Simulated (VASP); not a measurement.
ZrBrN:

```
Zr Br N
1.0
     3.49647    0.00000    0.00000
    -1.74823    3.02803    0.00000
     0.00000    0.00000   13.87354
Zr Br N
2 2 2
Direct
  0.00000 0.00000 0.83620
  0.00000 0.00000 0.16380
  0.66667 0.33333 0.31059
  0.33333 0.66667 0.68941
  0.66667 0.33333 0.87908
  0.33333 0.66667 0.12092
```

```yaml
Program: VASP 6.6.1
Task: relaxation of cell and atoms
Functional: r2SCAN
Potentials_or_basis: VASP PAW PBE potentials, release 64 (Zr_sv, Br, N)
Cutoff: 600 eV
k_mesh: 5 × 5 × 2
Occupations: fermi-dirac, width 0.02 eV
Spin: no spin polarisation
```

At the start: pressure -1.7 GPa; volume 24.48 Å³/atom.

Q: Where does the relaxation end?

A: Over 6 steps the energy falls by 2.8 meV/atom and the volume is 24.09 Å³/atom (-1.6 %); space group P-3m1 (No. 164, to 0.1 Å) before and after.

The path:
```tsv
step	energy change (eV)	largest force (eV/Å)	pressure (GPa)	volume (Å³)
1	0.0000	0.2932	-1.73	146.88
2	0.0169	0.2871	2.76	141.33
3	-0.0158	0.0614	0.02	144.57
4	-0.0169	0.0420	0.02	144.52
5	-0.0169	0.0396	0.01	144.51
6	-0.0171	0.0135	0.02	144.55
```

Final structure:
```yaml
crystal:
  lattice:
    - [3.48048, 0.00000, 0.00000]
    - [-1.74024, 3.01418, 0.00000]
    - [0.00000, 0.00000, 13.77848]
  atoms:
    - { symbol: Zr, position: [0.00000, 0.00000, 0.83625] }
    - { symbol: Zr, position: [0.00000, 0.00000, 0.16375] }
    - { symbol: Br, position: [0.66667, 0.33333, 0.31010] }
    - { symbol: Br, position: [0.33333, 0.66667, 0.68990] }
    - { symbol: N, position: [0.66667, 0.33333, 0.87828] }
    - { symbol: N, position: [0.33333, 0.66667, 0.12172] }
```

Caveat: the PAW data sets were made with another functional, which shifts forces and pressure a little.

Run time: the r2SCAN cell relaxation behind this (6 atoms in its input) took 15 min of wall time on one MPI rank of Intel Xeon Platinum 8488C (Sapphire Rapids). Launch command: `mpirun -np 1 vasp_std > vasp.out`. The host was shared, so the time is rough.
